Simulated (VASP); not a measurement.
# V (Fm-3m) in VASP: further runs, part 2 of 2

VASP 6.6.1.

**4. Electric field gradients, PBE, collinear spin, ferromagnetic start (14.25 Å³/atom)**

This run uses another cell than the first one, of 14.25 Å³/atom.

Contents of INCAR:

```
PREC = Accurate
ENCUT = 520
EDIFF = 1E-8
ISMEAR = -1
SIGMA = 0.05
LREAL = False
LASPH = True
NELM = 150
ALGO = Normal
ISIF = 2
LWAVE = False
LCHARG = False
ISPIN = 2
MAGMOM = 1.5
LORBIT = 11
LMAXMIX = 4
GGA = PE
LEFG = True
NBANDS = 16
```

Contents of KPOINTS:

```
regular mesh
0
Gamma
  19 19 19
```

Contents of POSCAR:

```
V
1.0
    0.0000000000      1.9240600490      1.9240600490
    1.9240600490      0.0000000000      1.9240600490
    1.9240600490      1.9240600490      0.0000000000
V
1
Direct
    0.0000000000      0.0000000000      0.0000000000
```

Potentials or basis: VASP PAW PBE potentials, release 64 (V_sv).

The run is started by

```bash
> cat potpaw_PBE.64/V_sv/POTCAR > POTCAR
> mpirun -np 1 vasp_std > vasp.out
```

OUTCAR:

```text
PREC = Accurate
   ENCUT = 520
   EDIFF = 1E-8
   ISMEAR = -1
   LREAL = False
   LASPH = True
   NELM = 150
   ISIF = 2
   ISPIN = 2
   LORBIT = 11
   GGA = PE

 ion  position               nearest neighbor table
   1  0.000  0.000  0.000-

  LATTYP: Found a face centered cubic cell.
 ALAT       =     3.8481200980

  Lattice vectors:

 A1 = (   0.0000000000,   1.9240600490,   1.9240600490)
[... 1144 lines left out ...]
  free  energy   TOTEN  =        -8.7528761909 eV

  energy  without entropy=       -8.7384625036  energy(sigma->0) =       -8.74566935

 Electric field gradients (V/A^2)
---------------------------------------------------------------------
 ion       V_xx      V_yy      V_zz      V_xy      V_xz      V_yz
---------------------------------------------------------------------
   1      -0.000    -0.000    -0.000     0.001     0.001     0.001
---------------------------------------------------------------------

 Electric field gradients after diagonalization (V/A^2)
 (convention: |V_zz| > |V_xx| > |V_yy|)
----------------------------------------------------------------------
 ion       V_xx      V_yy      V_zz     asymmetry (V_yy - V_xx)/ V_zz
----------------------------------------------------------------------
   1      -0.001    -0.001     0.003       0.000
----------------------------------------------------------------------

           NMR quadrupolar parameters

 Cq : quadrupolar parameter    Cq=e*Q*V_zz/h
 eta: asymmetry parameters     (V_yy - V_xx)/ V_zz
 Q  : nuclear electric quadrupole moment in mb (millibarn)
----------------------------------------------------------------------
 ion       Cq(MHz)       eta       Q (mb)
----------------------------------------------------------------------
   1       0.000       0.000       1.000
----------------------------------------------------------------------

 total charge

# of ion       s       p       d       tot
------------------------------------------
    1        2.334   6.217   2.999  11.550

 magnetization (x)

# of ion       s       p       d       tot
------------------------------------------
    1       -0.000  -0.000  -0.000  -0.000
```

stdout:

```text
POSCAR found type information on POSCAR V
 POSCAR found :  1 types and       1 ions
 scaLAPACK will be used
 LDA part: xc-table for (Slater+PW92), standard interpolation
 POSCAR, INCAR and KPOINTS ok, starting setup
 FFT: planning ... GRIDC
 FFT: planning ... GRID_SOFT
 FFT: planning ... GRID
 WAVECAR not read
 entering main loop
ion   1
```

Wall time 75 s (1 thread of Intel Xeon Platinum 8259CL at 2.50GHz (Skylake/Cascade Lake), shared host); peak memory 0.19 GiB.

What came out:

```yaml
Free_energy: -8.7529 eV
Pressure: -3.9 GPa
Net_moment: 0.00 μB per cell
Largest_electric_field_gradient_by_atom: under 0.05 V/Å² on every atom
Valence_electrons_inside_the_program's_atomic_spheres: V 11.55
```

Caveat: the cell stands under tension; the moments typed at the start vanished in this run.

**5. Electric field gradients, PBE, collinear spin, ferromagnetic start (14.59 Å³/atom)**

This run uses another cell than the first one, of 14.59 Å³/atom.

Contents of INCAR:

```
SYSTEM = V
ALGO     = Normal         ! electronic algorithm
EDIFF    = 1E-8           ! SCF threshold, eV
ENCUT    = 520            ! plane-wave cutoff, eV
GGA      = PE             ! functional
ISIF     = 2              ! what is computed and relaxed
ISMEAR   = -1             ! smearing method
ISPIN    = 2              ! spin polarisation
LASPH    = .True.         ! aspherical terms in the spheres
LCHARG   = .False.        ! write CHGCAR
LEFG     = .True.       
LMAXMIX  = 4              ! l up to which the mixer works
LORBIT   = 11             ! projections on sites
LREAL    = .False.        ! projectors in reciprocal space
LWAVE    = .False.        ! write WAVECAR
MAGMOM   = 1.5            ! initial moments
NBANDS   = 16             ! bands
NELM     = 150            ! most SCF steps
PREC     = Accurate       ! precision mode
SIGMA    = 0.05           ! smearing width, eV
```

Contents of KPOINTS:

```
k-points
0
Gamma
  19 19 19
  0 0 0
```

Contents of POSCAR:

```
V
1.0
    0.0000000000      1.9395773324      1.9395773324
    1.9395773324      0.0000000000      1.9395773324
    1.9395773324      1.9395773324      0.0000000000
V
1
Direct
    0.0000000000      0.0000000000      0.0000000000
```

Potentials or basis: VASP PAW PBE potentials, release 64 (V_sv).

The run is started by

```bash
> cat potpaw_PBE.64/V_sv/POTCAR > POTCAR
> mpirun -np 1 vasp_std > vasp.out
```

OUTCAR:

```text
SYSTEM = V
   EDIFF = 1E-8
   ENCUT = 520
   GGA = PE
   ISIF = 2
   ISMEAR = -1
   ISPIN = 2
   LASPH = .True.
   LORBIT = 11
   LREAL = .False.
   NELM = 150
   PREC = Accurate

 ion  position               nearest neighbor table
   1  0.000  0.000  0.000-

  LATTYP: Found a face centered cubic cell.
 ALAT       =     3.8791546648

  Lattice vectors:

 A1 = (   0.0000000000,   1.9395773324,   1.9395773324)
 A2 = (   1.9395773324,   0.0000000000,   1.9395773324)
[... 1145 lines left out ...]
  energy  without entropy=       -8.7256561912  energy(sigma->0) =       -8.73303641

 Electric field gradients (V/A^2)
---------------------------------------------------------------------
 ion       V_xx      V_yy      V_zz      V_xy      V_xz      V_yz
---------------------------------------------------------------------
   1       0.000     0.000     0.000     0.001     0.001     0.001
---------------------------------------------------------------------

 Electric field gradients after diagonalization (V/A^2)
 (convention: |V_zz| > |V_xx| > |V_yy|)
----------------------------------------------------------------------
 ion       V_xx      V_yy      V_zz     asymmetry (V_yy - V_xx)/ V_zz
----------------------------------------------------------------------
   1      -0.001    -0.001     0.002       0.000
----------------------------------------------------------------------

           NMR quadrupolar parameters

 Cq : quadrupolar parameter    Cq=e*Q*V_zz/h
 eta: asymmetry parameters     (V_yy - V_xx)/ V_zz
 Q  : nuclear electric quadrupole moment in mb (millibarn)
----------------------------------------------------------------------
 ion       Cq(MHz)       eta       Q (mb)
----------------------------------------------------------------------
   1       0.000       0.000       1.000
----------------------------------------------------------------------

 total charge

# of ion       s       p       d       tot
------------------------------------------
    1        2.327   6.209   2.977  11.513

 magnetization (x)

# of ion       s       p       d       tot
------------------------------------------
    1       -0.000  -0.000  -0.000  -0.000
```

It took 76 s on 1 thread of Intel Xeon Platinum 8259CL at 2.50GHz (Skylake/Cascade Lake), shared host; peak memory 0.19 GiB.

Results:

```
Free energy                                           : -8.7404 eV
Pressure                                              : -7.6 GPa
Net moment                                            : 0.00 μB per cell
Largest electric field gradient by atom               : under 0.05 V/Å² on every atom
Valence electrons inside the program's atomic spheres : V 11.51
```

Levels at points of the mesh, in eV from the Fermi level:
Spin up:
```tsv
k point	band 4	band 5	band 6	band 7	band 8	band 9
(0.00, 0.00, 0.00)	-37.54	-6.69	0.17	0.17	0.17	1.79
```
Spin down:
| k point | band 4 | band 5 | band 6 | band 7 | band 8 | band 9 |
| --- | --- | --- | --- | --- | --- | --- |
| (0.00, 0.00, 0.00) | -37.54 | -6.69 | 0.17 | 0.17 | 0.17 | 1.79 |

Caveat: the cell stands under tension; the moments typed at the start vanished in this run.

**6. Summary**

| cell | gap on the mesh (eV) | pressure (GPa) | moment (μB) |
| --- | --- | --- | --- |
| a = 2.676 Å, angles 60.0°, 1 atom | none | 5.0 | 0.00 |
| a = 2.699 Å, angles 60.0°, 1 atom | none | 0.2 | 0.00 |
| a = 2.721 Å, angles 60.0°, 1 atom | none | -3.9 | 0.00 |
| a = 2.743 Å, angles 60.0°, 1 atom | none | -7.6 | 0.00 |

Alike in all rows: task electric field gradients; level PBE; potentials or basis VASP PAW PBE potentials, release 64 (V_sv); spin collinear, ferromagnetic start; k mesh 19 × 19 × 19; cutoff (eV) 520; smearing fermi-dirac 0.05 eV.

Caveats: the moments typed at the start vanished in this run; the cell stands under tension (at least some runs); the cell stands under pressure (at least some runs).

Total energies depend on the potentials used, so only differences within one code and one set of settings carry meaning.
